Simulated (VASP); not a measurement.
# AlN in VASP: further runs

AlN is run at these levels: PBE; tasks: single point.

Everything below comes from runs of VASP 6.6.1. Logs are shortened: lines on timing, memory, paths and dates and some standing lists are left out, and cuts for length are marked.

### 1 The cell of the first run

The cell holds a slab with vacuum, 2 atoms: a = 3.233 Å, b = 3.233 Å, c = 28.000 Å, α = 90.00°, β = 90.00°, γ = 120.00°.

### 2 Single point, PBE

INCAR

```
SYSTEM = AlN
PREC     = Accurate       ! precision mode
ENCUT    = 520            ! plane-wave cutoff, eV
EDIFF    = 1E-6           ! SCF threshold, eV
ISMEAR   = 0              ! smearing method
SIGMA    = 0.02           ! smearing width, eV
LREAL    = .False.        ! projectors in reciprocal space
LASPH    = .True.         ! aspherical terms in the spheres
NELM     = 120            ! most SCF steps
ALGO     = Normal         ! electronic algorithm
ISIF     = 2              ! what is computed and relaxed
LWAVE    = .False.        ! write WAVECAR
LCHARG   = .True.         ! write CHGCAR
LDIPOL   = .True.       
IDIPOL   = 3            
DIPOL    = 0.5 0.5 0.500
GGA      = PE             ! functional
LELF     = .True.         ! ELF
LVHAR    = .True.       
LVACPOTAV= .True.       
NBANDS   = 11             ! bands
GGA_COMPAT= .False.      
NELMDL   = -8
```

KPOINTS

```
regular mesh
0
Gamma
  9 9 1
  0 0 0
```

POSCAR

```
AlN
1.0
    3.2330000000      0.0000000000      0.0000000000
   -1.6165000000      2.7998601304      0.0000000000
    0.0000000000      0.0000000000     28.0000000000
Al N
1 1
Direct
    0.3333333333      0.6666666667      0.5000000000
    0.6666666667      0.3333333333      0.5000000000
```

Potentials or basis: VASP PAW PBE potentials, release 64 (Al, N).

Command:

```sh
> cat potpaw_PBE.64/Al/POTCAR potpaw_PBE.64/N/POTCAR > POTCAR
> mpirun -np 1 vasp_std > vasp.out
```

OUTCAR:

```text
SYSTEM = AlN
   PREC = Accurate
   ENCUT = 520
   EDIFF = 1E-6
   ISMEAR = 0
   LREAL = .False.
   LASPH = .True.
   NELM = 120
   ISIF = 2
   GGA = PE
   NELMDL = -8

 ion  position               nearest neighbor table
   1  0.333  0.667  0.500-   2 1.87   2 1.87   2 1.87
   2  0.667  0.333  0.500-   1 1.87   1 1.87   1 1.87

  LATTYP: Found a hexagonal cell.
 ALAT       =     3.2330000000
 C/A-ratio  =     8.6606866687

  Lattice vectors:

 A1 = (   3.2330000000,   0.0000000000,   0.0000000000)
 A2 = (  -1.6165000000,   2.7998601304,   0.0000000000)
 A3 = (   0.0000000000,   0.0000000000,  28.0000000000)

Analysis of symmetry for initial positions (statically):
=====================================================================
 Subroutine PRICEL returns:
 Original cell was already a primitive cell.

 Routine SETGRP: Setting up the symmetry group for a
 hexagonal supercell.

 Subroutine GETGRP returns: Found 12 space group operations
 (whereof 12 operations were pure point group operations)
 out of a pool of 24 trial point group operations.

The static configuration has the point symmetry D_3h.

Analysis of symmetry for dynamics (positions and initial velocities):
=====================================================================
 Subroutine PRICEL returns:
 Original cell was already a primitive cell.

 Routine SETGRP: Setting up the symmetry group for a
 hexagonal supercell.

 Subroutine GETGRP returns: Found 12 space group operations
 (whereof 12 operations were pure point group operations)
 out of a pool of 24 trial point group operations.

The dynamic configuration has the point symmetry D_3h.

 Subroutine INISYM returns: Found 12 space group operations
 (whereof 12 operations are pure point group operations),
 and found     1 'primitive' translations

----------------------------------------------------------------------------------------

                                     Primitive cell

  volume of cell :     253.4545

  direct lattice vectors                    reciprocal lattice vectors
     3.233000000  0.000000000  0.000000000     0.309310238  0.178580349  0.000000000
    -1.616500000  2.799860130  0.000000000     0.000000000  0.357160699  0.000000000
     0.000000000  0.000000000 28.000000000     0.000000000  0.000000000  0.035714286

  length of vectors
     3.233000000  3.233000000 28.000000000     0.357160699  0.357160699  0.035714286

  position of ions in fractional coordinates (direct lattice)
     0.333333333  0.666666667  0.500000000
     0.666666667  0.333333333  0.500000000

  ion indices of the primitive-cell ions
   primitive index   ion index
                 1           1
                 2           2

----------------------------------------------------------------------------------------

 KPOINTS: regular mesh

Automatic generation of k-mesh.
 Grid dimensions read from file:
 generate k-points for:    9    9    1

 Generating k-lattice:

  Cartesian coordinates                     Fractional coordinates (reciprocal lattice)
     0.034367804  0.019842261  0.000000000     0.111111111 -0.000000000  0.000000000
     0.000000000  0.039684522  0.000000000     0.000000000  0.111111111  0.000000000
     0.000000000  0.000000000  0.035714286     0.000000000  0.000000000  1.000000000

  Length of vectors
     0.039684522  0.039684522  0.035714286

  Shift w.r.t. Gamma in fractional coordinates (k-lattice)
     0.000000000  0.000000000  0.000000000

 Subroutine IBZKPT returns following result:
 ===========================================

 Found     12 irreducible k-points:

 Following reciprocal coordinates:
            Coordinates               Weight
  0.000000  0.000000  0.000000      1.000000
  0.111111  0.000000  0.000000      6.000000
  0.222222 -0.000000  0.000000      6.000000
  0.333333  0.000000  0.000000      6.000000
  0.444444 -0.000000  0.000000      6.000000
  0.111111  0.111111  0.000000      6.000000
  0.222222  0.111111  0.000000     12.000000
  0.333333  0.111111  0.000000     12.000000
  0.444444  0.111111  0.000000      6.000000
  0.222222  0.222222  0.000000      6.000000
  0.333333  0.222222  0.000000     12.000000
  0.333333  0.333333  0.000000      2.000000
   k-points           NKPTS =     12   k-points in BZ     NKDIM =     12   number of bands    NBANDS=     11
   number of dos      NEDOS =    301   number of ions     NIONS =      2
   total plane-waves  NPLWV = 120960
   dimension x,y,z NGX =    24 NGY =   24 NGZ =  210
   dimension x,y,z NGXF=    48 NGYF=   48 NGZF=  420
   ions per type =               1   1
   NGX,Y,Z   is equivalent  to a cutoff of  12.34, 12.34, 12.47 a.u.
   NGXF,Y,Z  is equivalent  to a cutoff of  24.68, 24.68, 24.94 a.u.
 SYSTEM =  AlN
   PREC   = accura    normal or accurate (medium, high low for compatibility)
   ISTART =      0    job   : 0-new  1-cont  2-samecut
   ICHARG =      2    charge: 1-file 2-atom 10-const
   ISPIN  =      1    spin polarized calculation?
   LNONCOLLINEAR =      F non collinear calculations
   LSORBIT =      F    spin-orbit coupling
   LASPH  =      T    aspherical Exc in radial PAW
   ENCUT  =  520.0 eV  38.22 Ry    6.18 a.u.   6.01  6.01 52.06*2*pi/ulx,y,z
   NELM   =    120;   NELMIN=  2; NELMDL= -8     # of ELM steps
   EDIFF  = 0.1E-05   stopping-criterion for ELM
   LREAL  =      F    real-space projection
   EDIFFG = 0.1E-04   stopping-criterion for IOM
   NSW    =      0    number of steps for IOM
   IBRION =     -1    ionic relax: 0-MD 1-quasi-New 2-CG
   NFREE  =      0    steps in history (QN), initial steepest desc. (CG)
   ISIF   =      2    stress and relaxation
   ISYM   =      2    0-nonsym 1-usesym 2-fastsym
   POTIM  = 0.5000    time-step for ionic-motion
   TEBEG  =    0.0;   TEEND  =   0.0 temperature during run
   PSTRESS=    0.0 pullay stress
   NELECT =       8.0000    total number of electrons
   NUPDOWN=      -1.0000    fix difference up-down
   EMIN   =  10.00;   EMAX   =-10.00  energy-range for DOS
   EFERMI =   0.00;   METHOD = LEGACY
   ISMEAR =     0;   SIGMA  =   0.02  broadening in eV -4-tet -1-fermi 0-gaus
   EFERMI_NEDOS =   21; number of points for ismear=-14 and -15
   IALGO  =     38    algorithm
   IMIX   =      4    mixing-type and parameters
     AMIX     =   0.40;   BMIX     =  1.00
     AMIX_MAG =   1.60;   BMIX_MAG =  1.00
  volume/ion in A,a.u.               =     126.73       855.20
  Fermi-wavevector in a.u.,A,eV,Ry     =   0.517374  0.977696  3.641955  0.267676
  Thomas-Fermi vector in A             =   1.533756
   LORBIT       =      0    0 simple, 1 ext, 2 COOP (PROOUT), +10 PAW based schemes
   GGA     = PE    functional components
   LHFCALC =     F    Hartree Fock is set to
   AEXX    =    0.0000 exact exchange contribution
   IVDW    =     0    specifies the selected vdW correction
   LEPSILON=     F    determine dielectric tensor
   LRPA    =     F    only Hartree local field effects (RPA)
 non-spin polarized calculation
 Gauss-broadening in eV      SIGMA  =   0.02
  energy-cutoff  :      520.00
  volume of cell :      253.45
 maximum number of plane-waves:      6894
   NGX = 13   NGY = 13   NGZ =105

 dipolmoment           0.000000      0.000000      0.000000 electrons x Angstroem

 number of electron       8.0000002 magnetization

 dipolmoment           0.000000      0.000000     -0.000000 electrons x Angstroem

 Free energy of the ion-electron system (eV)
  ---------------------------------------------------
  ext. energy  EPLUGINS =         0.00000000
  ---------------------------------------------------
  free energy    TOTEN  =       -13.75257502 eV

  energy without entropy =      -13.75257502  energy(sigma->0) =      -13.75257502

 E-fermi :  -4.2086     XC(G=0):  -1.4876

 val. band max:       -4.3296567844   @ k =   0.3333   0.3333   0.0000
 cond. band min:      -1.7730450168   @ k =   0.0000   0.0000   0.0000
 fundamental gap:      2.5566117676
 Fermi energy:        -4.2085846728

 k-point     1 :       0.0000    0.0000    0.0000
  band No.  band energies     occupation
      1     -17.7625      2.00000
      2      -6.4004      2.00000
      3      -5.1508      2.00000
      4      -5.1508      2.00000
      5      -1.7730      0.00000
      6       0.4752      0.00000
      7       0.9047      0.00000
      8       1.1938      0.00000
      9       1.3035      0.00000
     10       2.0327      0.00000
     11       2.1840      0.00000

 k-point     2 :       0.1111    0.0000    0.0000
  band No.  band energies     occupation
      1     -17.6469      2.00000
      2      -6.2450      2.00000
      3      -5.7949      2.00000
      4      -5.2465      2.00000
      5      -1.2925      0.00000
      6       0.6476      0.00000
      7       1.1563      0.00000
      8       1.4636      0.00000
      9       1.5211      0.00000
     10       2.3037      0.00000
     11       2.3648      0.00000

 k-point     3 :       0.2222   -0.0000    0.0000
  band No.  band energies     occupation
      1     -17.3313      2.00000
      2      -7.0485      2.00000
      3      -5.8064      2.00000
      4      -5.4743      2.00000
      5      -0.3684      0.00000
      6       1.0447      0.00000
      7       1.8779      0.00000
      8       2.1532      0.00000
      9       2.2026      0.00000
     10       2.8573      0.00000
     11       3.0287      0.00000
[... 99 lines left out ...]
 k-point    11 :       0.3333    0.2222    0.0000
  band No.  band energies     occupation
      1     -16.4843      2.00000
      2      -8.5669      2.00000
      3      -7.1032      2.00000
      4      -4.4752      2.00000
      5       1.0776      0.00000
      6       2.4932      0.00000
      7       3.8639      0.00000
      8       4.2881      0.00000
      9       5.3734      0.00000
     10       5.4741      0.00000
     11       5.6222      0.00000

 k-point    12 :       0.3333    0.3333    0.0000
  band No.  band energies     occupation
      1     -16.3999      2.00000
      2      -8.2346      2.00000
      3      -7.7996      2.00000
      4      -4.3297      2.00000
      5       1.2278      0.00000
      6       3.0981      0.00000
      7       3.7282      0.00000
      8       4.2947      0.00000
      9       5.8027      0.00000
     10       6.6737      0.00000
     11       7.1318      0.00000

------------------------ aborting loop because EDIFF is reached ----------------------------------------

  FORCE on cell =-STRESS in cart. coord.  units (eV):
  Direction    XX          YY          ZZ          XY          YZ          ZX
  --------------------------------------------------------------------------------------
  -------------------------------------------------------------------------------------
  Total       -3.3651369     -3.3651369     -0.0108968     -0.0000000     -0.0000000      0.0000000
  in kB      -21.2722412    -21.2722412     -0.0688826     -0.0000000     -0.0000000      0.0000000
  external PRESSURE =     -14.2044550 kB  Pullay stress =       0.0000000 kB

 VOLUME and BASIS-vectors are now :
 -----------------------------------------------------------------------------
  energy-cutoff  :      520.00
  volume of cell :      253.45
      direct lattice vectors                 reciprocal lattice vectors
     3.233000000  0.000000000  0.000000000     0.309310238  0.178580349  0.000000000
    -1.616500000  2.799860130  0.000000000     0.000000000  0.357160699  0.000000000
     0.000000000  0.000000000 28.000000000     0.000000000  0.000000000  0.035714286

 POSITION                                       TOTAL-FORCE (eV/Angst)
 -----------------------------------------------------------------------------------
     -0.00000      1.86657     14.00000        -0.000000      0.000000      0.000000
      1.61650      0.93329     14.00000         0.000000     -0.000000      0.000000
 -----------------------------------------------------------------------------------
    total drift:                               -0.000001      0.000001      0.000000

  FREE ENERGIE OF THE ION-ELECTRON SYSTEM (eV)
  ---------------------------------------------------
  free  energy   TOTEN  =       -13.7525750203 eV

  energy  without entropy=      -13.7525750203  energy(sigma->0) =      -13.75257502

 vacuum level on the upper side and lower side of the slab         0.965         0.965
```

It took 46 s on 1 thread of Intel Xeon 8481C, shared host; peak memory 0.34 GiB.

What came out:

```
Free energy            : -13.7526 eV
Band gap on the k mesh : 2.56 eV (least direct gap 3.38 eV)
```

### 3 Single point, PBE

This run uses another cell than the first one.

INCAR

```
SYSTEM = AlN
ALGO = Normal ; DIPOL = 0.5 0.5 0.500
EDIFF = 1E-6 ; ENCUT = 520
GGA = PE ; GGA_COMPAT = .False.
IDIPOL = 3 ; ISIF = 2
ISMEAR = 0 ; LASPH = .True.
LCHARG = .False. ; LDIPOL = .True.
LREAL = .False. ; LWAVE = .False.
NBANDS = 11 ; NELM = 120
NELMDL = -8 ; PREC = Accurate
SIGMA = 0.02
```

KPOINTS

```
k-points
0
Gamma
  9 9 1
  0 0 0
```

POSCAR

```
AlN
1.0
    3.2830000000      0.0000000000      0.0000000000
   -1.6415000000      2.8431614006      0.0000000000
    0.0000000000      0.0000000000     28.0000000000
Al N
1 1
Direct
    0.3333333333      0.6666666667      0.5000000000
    0.6666666667      0.3333333333      0.5000000000
```

Potentials or basis: VASP PAW PBE potentials, release 64 (Al, N).

Command:

```sh
> cat potpaw_PBE.64/Al/POTCAR potpaw_PBE.64/N/POTCAR > POTCAR
> mpirun -np 1 vasp_std > vasp.out
```

Run time: 47 s. Hardware: 1 thread of Intel Xeon 8481C, shared host; peak memory 0.33 GiB.

Results (log left out):

```yaml
Free_energy: -13.6290 eV
Band_gap_on_the_k_mesh: 2.36 eV (least direct gap 3.23 eV)
```

Levels at points of the mesh, in eV from the valence-band top:
| k point | band 1 | band 2 | band 3 | band 4 | band 5 | band 6 | band 7 | band 8 | band 9 |
| --- | --- | --- | --- | --- | --- | --- | --- | --- | --- |
| (0.00, 0.00, 0.00) | -13.32 | -1.99 | -0.86 | -0.86 | 2.36 | 4.77 | 5.20 | 5.47 | 5.62 |
